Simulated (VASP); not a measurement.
Wanted: the native input for a VASP 6.6.1 run.

```
Task                   : single point
Functional             : PBE
Potentials or basis    : VASP PAW PBE potentials, release 64 (K_sv, F)
Cutoff                 : 520 eV
k mesh                 : 6 × 6 × 6
Occupations            : fermi-dirac, width 0.02 eV
Spin                   : no spin polarisation
Dipole correction      : no
Further INCAR settings : ALGO = Normal; EDIFF = 1e-06; NBANDS = 24
```

The structure of KF lies in POSCAR:

```
KF
1.0
    4.4850022171      0.0000000000      0.0000000000
   -2.2425011086      3.8841258561      0.0000000000
    0.0000000000      0.0000000000      5.2712956397
K F
2 2
Direct
    0.3333333333      0.6666666667     -0.0625000000
    0.6666666667      0.3333333333      0.4375000000
    0.3333333333      0.6666666667      0.4375000000
    0.6666666667      0.3333333333      0.9375000000
```

One way to write it, as run:

INCAR

```
SYSTEM = KF
PREC = Accurate
ENCUT = 520
EDIFF = 1E-6
ISMEAR = -1
SIGMA = 0.02
LREAL = .False.
LASPH = .True.
NELM = 60
ALGO = Normal
ISIF = 2
LWAVE = .False.
LCHARG = .False.
GGA = PE
NBANDS = 24
```

KPOINTS

```
Automatic mesh
0
Gamma
  6 6 6
  0 0 0
```

Potentials or basis: VASP PAW PBE potentials, release 64 (K_sv, F).

Command:

```console
$ cat potpaw_PBE.64/K_sv/POTCAR potpaw_PBE.64/F/POTCAR > POTCAR
$ mpirun -np 1 vasp_std > vasp.out
```

Results of the run:

```
Pressure               : 1.3 GPa
Band gap on the k mesh : 5.37 eV
```

Caveat: the structure was generated, so it needn't be the stable form of KF.

It took 38 s on 1 thread of Intel(R) Xeon(R) Platinum 8488C (Sapphire Rapids), on a shared host, peak memory 0.23 GiB.
